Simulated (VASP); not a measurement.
# Si6C (P-62m) in VASP: single point with PBE

Aim: the single point of Si6C with PBE.

Program: VASP 6.6.1. These are calculated values, not measurements. Logs are shortened: lines on timing, memory, paths and dates and some standing lists are left out, and cuts for length are marked.

## (1) The cell of the first run

Symmetry: P-62m, No. 189, hexagonal system. The conventional cell has a = 4.778 Å, b = 4.778 Å, c = 4.905 Å, α = 90.00°, β = 90.00°, γ = 120.00°. Within 2.8 Å of Si (site symmetry m) lie 1 C at 2.11 Å and 6 Si at 2.45 to 2.66 Å. Within 2.8 Å of C (site symmetry -62m) lie 6 Si at 2.11 Å.

The cell was generated, and may not be a known phase.

## (2) Single point, PBE

INCAR reads:

```
  PREC = Accurate
  ENCUT = 600
  EDIFF = 1E-6
  ISMEAR = 0
  SIGMA = 0.2
  LREAL = F
  LASPH = T
  NELM = 120
  ALGO = Normal
  ISIF = 2
  LWAVE = F
  LCHARG = F
  GGA = PE
  NBANDS = 23
  GGA_COMPAT = F
```

KPOINTS reads:

```
regular mesh
0
Gamma
  4 4 3
```

POSCAR reads:

```
Si6C
1.0
    4.7782173422      0.0000000028      0.0000000000
   -2.3891086735      4.1380576018      0.0000000000
    0.0000000000      0.0000000000      4.9049048710
Si C
6 1
Direct
    0.6412828623      0.0000000000      0.7499803095
    0.0000000000      0.6412828623      0.7499803095
    0.3587171377      0.3587171377      0.7499803095
    0.6412828623      0.0000000000      0.2500196905
    0.0000000000      0.6412828623      0.2500196905
    0.3587171377      0.3587171377      0.2500196905
    0.0000000000      0.0000000000      0.5000000000
```

Potentials or basis: VASP PAW PBE potentials, release 64 (Si, C).

The run is started by

```console
$ cat potpaw_PBE.64/Si/POTCAR potpaw_PBE.64/C/POTCAR > POTCAR
$ mpirun -np 1 vasp_std > vasp.out
```

OUTCAR:

```text
PREC = Accurate
   ENCUT = 600
   EDIFF = 1E-6
   ISMEAR = 0
   LREAL = F
   LASPH = T
   NELM = 120
   ISIF = 2
   GGA = PE

 ion  position               nearest neighbor table
   1  0.641  0.000  0.750-   7 2.11   4 2.45   4 2.45   3 2.66   2 2.66   3 2.66   2 2.66   2 2.97
                             3 2.97
   2  0.000  0.641  0.750-   7 2.11   5 2.45   5 2.45   3 2.66   3 2.66   1 2.66   1 2.66   1 2.97
                             3 2.97
   3  0.359  0.359  0.750-   7 2.11   6 2.45   6 2.45   2 2.66   1 2.66   2 2.66   1 2.66   1 2.97
                             2 2.97
   4  0.641  0.000  0.250-   7 2.11   1 2.45   1 2.45   6 2.66   5 2.66   6 2.66   5 2.66   5 2.97
                             6 2.97
   5  0.000  0.641  0.250-   7 2.11   2 2.45   2 2.45   6 2.66   6 2.66   4 2.66   4 2.66   4 2.97
                             6 2.97
   6  0.359  0.359  0.250-   7 2.11   3 2.45   3 2.45   5 2.66   4 2.66   5 2.66   4 2.66   4 2.97
                             5 2.97
   7  0.000  0.000  0.500-   1 2.11   4 2.11   2 2.11   5 2.11   3 2.11   6 2.11

  LATTYP: Found a hexagonal cell.
 ALAT       =     4.7782173422
 C/A-ratio  =     1.0265135551

  Lattice vectors:

 A1 = (   4.7782173422,   0.0000000028,   0.0000000000)
 A2 = (  -2.3891086735,   4.1380576018,   0.0000000000)
 A3 = (   0.0000000000,   0.0000000000,   4.9049048710)

Analysis of symmetry for initial positions (statically):
=====================================================================
 Subroutine PRICEL returns:
 Original cell was already a primitive cell.

 Routine SETGRP: Setting up the symmetry group for a
 hexagonal supercell.

 Subroutine GETGRP returns: Found 12 space group operations
 (whereof 12 operations were pure point group operations)
 out of a pool of 24 trial point group operations.

The static configuration has the point symmetry D_3h.

Analysis of symmetry for dynamics (positions and initial velocities):
=====================================================================
 Subroutine PRICEL returns:
 Original cell was already a primitive cell.

 Routine SETGRP: Setting up the symmetry group for a
 hexagonal supercell.

 Subroutine GETGRP returns: Found 12 space group operations
 (whereof 12 operations were pure point group operations)
 out of a pool of 24 trial point group operations.

The dynamic configuration has the point symmetry D_3h.

 Subroutine INISYM returns: Found 12 space group operations
 (whereof 12 operations are pure point group operations),
 and found     1 'primitive' translations

----------------------------------------------------------------------------------------

                                     Primitive cell

  volume of cell :      96.9824

  direct lattice vectors                    reciprocal lattice vectors
     4.778217342  0.000000003  0.000000000     0.209283071  0.120829638  0.000000000
    -2.389108674  4.138057602  0.000000000    -0.000000000  0.241659275  0.000000000
     0.000000000  0.000000000  4.904904871     0.000000000  0.000000000  0.203877552

  length of vectors
     4.778217342  4.778217342  4.904904871     0.241659275  0.241659275  0.203877552

  position of ions in fractional coordinates (direct lattice)
     0.641282862  1.000000000  0.749980310
     0.000000000  0.641282862  0.749980310
     0.358717138  0.358717138  0.749980310
     0.641282862  1.000000000  0.250019690
     0.000000000  0.641282862  0.250019690
     0.358717138  0.358717138  0.250019690
     0.000000000  0.000000000  0.500000000

  ion indices of the primitive-cell ions
   primitive index   ion index
                 1           1
                 2           2
                 3           3
                 4           4
                 5           5
                 6           6
                 7           7

----------------------------------------------------------------------------------------

 KPOINTS: regular mesh

Automatic generation of k-mesh.
 Grid dimensions read from file:
 generate k-points for:    4    4    3

 Generating k-lattice:

  Cartesian coordinates                     Fractional coordinates (reciprocal lattice)
     0.052320768  0.030207409  0.000000000     0.250000000  0.000000000  0.000000000
    -0.000000000  0.060414819  0.000000000    -0.000000000  0.250000000  0.000000000
     0.000000000  0.000000000  0.067959184     0.000000000  0.000000000  0.333333333

  Length of vectors
     0.060414819  0.060414819  0.067959184

  Shift w.r.t. Gamma in fractional coordinates (k-lattice)
     0.000000000  0.000000000  0.000000000

 Subroutine IBZKPT returns following result:
 ===========================================

 Found      8 irreducible k-points:

 Following reciprocal coordinates:
            Coordinates               Weight
  0.000000  0.000000  0.000000      1.000000
  0.250000  0.000000  0.000000      6.000000
  0.500000  0.000000  0.000000      3.000000
  0.250000  0.250000  0.000000      6.000000
  0.000000  0.000000  0.333333      2.000000
  0.250000  0.000000  0.333333     12.000000
  0.500000  0.000000  0.333333      6.000000
  0.250000  0.250000  0.333333     12.000000
   k-points           NKPTS =      8   k-points in BZ     NKDIM =      8   number of bands    NBANDS=     23
   number of dos      NEDOS =    301   number of ions     NIONS =      7
   total plane-waves  NPLWV =  64000
   dimension x,y,z NGX =    40 NGY =   40 NGZ =   40
   dimension x,y,z NGXF=    80 NGYF=   80 NGZF=   80
   ions per type =               6   1
   NGX,Y,Z   is equivalent  to a cutoff of  13.92, 13.92, 13.56 a.u.
   NGXF,Y,Z  is equivalent  to a cutoff of  27.83, 27.83, 27.12 a.u.
 SYSTEM =  unknown system
   PREC   = accura    normal or accurate (medium, high low for compatibility)
   ISTART =      0    job   : 0-new  1-cont  2-samecut
   ICHARG =      2    charge: 1-file 2-atom 10-const
   ISPIN  =      1    spin polarized calculation?
   LNONCOLLINEAR =      F non collinear calculations
   LSORBIT =      F    spin-orbit coupling
   LASPH  =      T    aspherical Exc in radial PAW
   ENCUT  =  600.0 eV  44.10 Ry    6.64 a.u.   9.54  9.54  9.80*2*pi/ulx,y,z
   NELM   =    120;   NELMIN=  2; NELMDL= -5     # of ELM steps
   EDIFF  = 0.1E-05   stopping-criterion for ELM
   LREAL  =      F    real-space projection
   EDIFFG = 0.1E-04   stopping-criterion for IOM
   NSW    =      0    number of steps for IOM
   IBRION =     -1    ionic relax: 0-MD 1-quasi-New 2-CG
   NFREE  =      0    steps in history (QN), initial steepest desc. (CG)
   ISIF   =      2    stress and relaxation
   ISYM   =      2    0-nonsym 1-usesym 2-fastsym
   POTIM  = 0.5000    time-step for ionic-motion
   TEBEG  =    0.0;   TEEND  =   0.0 temperature during run
   PSTRESS=    0.0 pullay stress
   NELECT =      28.0000    total number of electrons
   NUPDOWN=      -1.0000    fix difference up-down
   EMIN   =  10.00;   EMAX   =-10.00  energy-range for DOS
   EFERMI =   0.00;   METHOD = LEGACY
   ISMEAR =     0;   SIGMA  =   0.20  broadening in eV -4-tet -1-fermi 0-gaus
   EFERMI_NEDOS =   21; number of points for ismear=-14 and -15
   IALGO  =     38    algorithm
   IMIX   =      4    mixing-type and parameters
     AMIX     =   0.40;   BMIX     =  1.00
     AMIX_MAG =   1.60;   BMIX_MAG =  1.00
  volume/ion in A,a.u.               =      13.85        93.50
  Fermi-wavevector in a.u.,A,eV,Ry     =   1.082006  2.044696 15.928856  1.170738
  Thomas-Fermi vector in A             =   2.218037
   LORBIT       =      0    0 simple, 1 ext, 2 COOP (PROOUT), +10 PAW based schemes
   GGA     = PE    functional components
   LHFCALC =     F    Hartree Fock is set to
   AEXX    =    0.0000 exact exchange contribution
   IVDW    =     0    specifies the selected vdW correction
   LEPSILON=     F    determine dielectric tensor
   LRPA    =     F    only Hartree local field effects (RPA)
 non-spin polarized calculation
 Gauss-broadening in eV      SIGMA  =   0.20
  energy-cutoff  :      600.00
  volume of cell :       96.98
 maximum number of plane-waves:      3254
 NGX is ok and might be reduce to    40

 number of electron      27.9999999 magnetization

 Free energy of the ion-electron system (eV)
  ---------------------------------------------------
  ext. energy  EPLUGINS =         0.00000000
  ---------------------------------------------------
  free energy    TOTEN  =       -36.95317886 eV

  energy without entropy =      -36.87145715  energy(sigma->0) =      -36.91231800

 E-fermi :   9.5131     XC(G=0): -11.0619

 val. band max:        9.4979841284   @ k =   0.2500   0.0000   0.0000
 cond. band min:       9.5235492092   @ k =   0.2500   0.0000   0.3333
 fundamental gap:      0.0255650807
 Fermi energy:         9.5131499374

 k-point     1 :       0.0000    0.0000    0.0000
  band No.  band energies     occupation
      1      -5.9123      2.00000
      2      -0.7469      2.00000
      3       0.0540      2.00000
      4       1.3779      2.00000
      5       1.3779      2.00000
      6       3.3636      2.00000
[... 15 lines left out ...]
     22      16.2207      0.00000
     23      16.3153      0.00000

 k-point     2 :       0.2500    0.0000    0.0000
  band No.  band energies     occupation
      1      -5.5218      2.00000
      2      -1.6279      2.00000
      3       0.4351      2.00000
      4       0.5329      2.00000
      5       1.0354      2.00000
      6       2.6596      2.00000
[... 15 lines left out ...]
     22      13.8138      0.00000
     23      15.3334      0.00000
[... 128 lines left out ...]
     22      13.8181      0.00000
     23      13.8888      0.00000

 k-point     8 :       0.2500    0.2500    0.3333
  band No.  band energies     occupation
      1      -4.7011      2.00000
      2      -1.8365      2.00000
      3      -0.7253      2.00000
      4      -0.6481      2.00000
      5       1.0295      2.00000
      6       1.3439      2.00000
[... 15 lines left out ...]
     22      14.1302      0.00000
     23      14.7077      0.00000

------------------------ aborting loop because EDIFF is reached ----------------------------------------

  FORCE on cell =-STRESS in cart. coord.  units (eV):
  Direction    XX          YY          ZZ          XY          YZ          ZX
  --------------------------------------------------------------------------------------
  -------------------------------------------------------------------------------------
  Total       -0.0069454     -0.0069454      0.0223786     -0.0000000      0.0000000      0.0000000
  in kB       -0.1147394     -0.1147394      0.3697017     -0.0000000      0.0000000      0.0000000
  external PRESSURE =       0.0467409 kB  Pullay stress =       0.0000000 kB

 VOLUME and BASIS-vectors are now :
 -----------------------------------------------------------------------------
  energy-cutoff  :      600.00
  volume of cell :       96.98
      direct lattice vectors                 reciprocal lattice vectors
     4.778217342  0.000000003  0.000000000     0.209283071  0.120829638  0.000000000
    -2.389108674  4.138057602  0.000000000    -0.000000000  0.241659275  0.000000000
     0.000000000  0.000000000  4.904904871     0.000000000  0.000000000  0.203877552

 POSITION                                       TOTAL-FORCE (eV/Angst)
 -----------------------------------------------------------------------------------
      3.06419      0.00000      3.67858        -0.008013     -0.000000      0.021011
     -1.53209      2.65367      3.67858         0.004006     -0.006939      0.021011
      0.85701      1.48439      3.67858         0.004006      0.006939      0.021011
      3.06419      0.00000      1.22632        -0.008013     -0.000000     -0.021011
     -1.53209      2.65367      1.22632         0.004006     -0.006939     -0.021011
      0.85701      1.48439      1.22632         0.004006      0.006939     -0.021011
      0.00000      0.00000      2.45245        -0.000000     -0.000000      0.000000
 -----------------------------------------------------------------------------------
    total drift:                                0.000000      0.000000      0.000000

  FREE ENERGIE OF THE ION-ELECTRON SYSTEM (eV)
  ---------------------------------------------------
  free  energy   TOTEN  =       -36.9531788591 eV

  energy  without entropy=      -36.8714571494  energy(sigma->0) =      -36.91231800
```

Run time: 37 s. Hardware: 1 thread of Intel Xeon 8481C, shared host; peak memory 0.23 GiB.

Results:

```yaml
Free_energy: -36.9532 eV
Pressure: 0.0 GPa
Largest_force: 0.022 eV/Å
Band_gap_on_the_k_mesh: zero (bands 14 and 15 overlap by 3.35 eV)
```

Forces in eV/Å, atoms in the order of the input:
```
Si  -0.008  0.000  0.021
Si   0.004 -0.007  0.021
Si   0.004  0.007  0.021
Si  -0.008  0.000 -0.021
Si   0.004 -0.007 -0.021
Si   0.004  0.007 -0.021
C    0.000  0.000  0.000
```

Caveat: the k points lie up to 0.43 Å⁻¹ apart, too coarse for converged energies and pressures of a metal.

The gap in the log of VASP goes by the Fermi energy; the results here count the filled bands.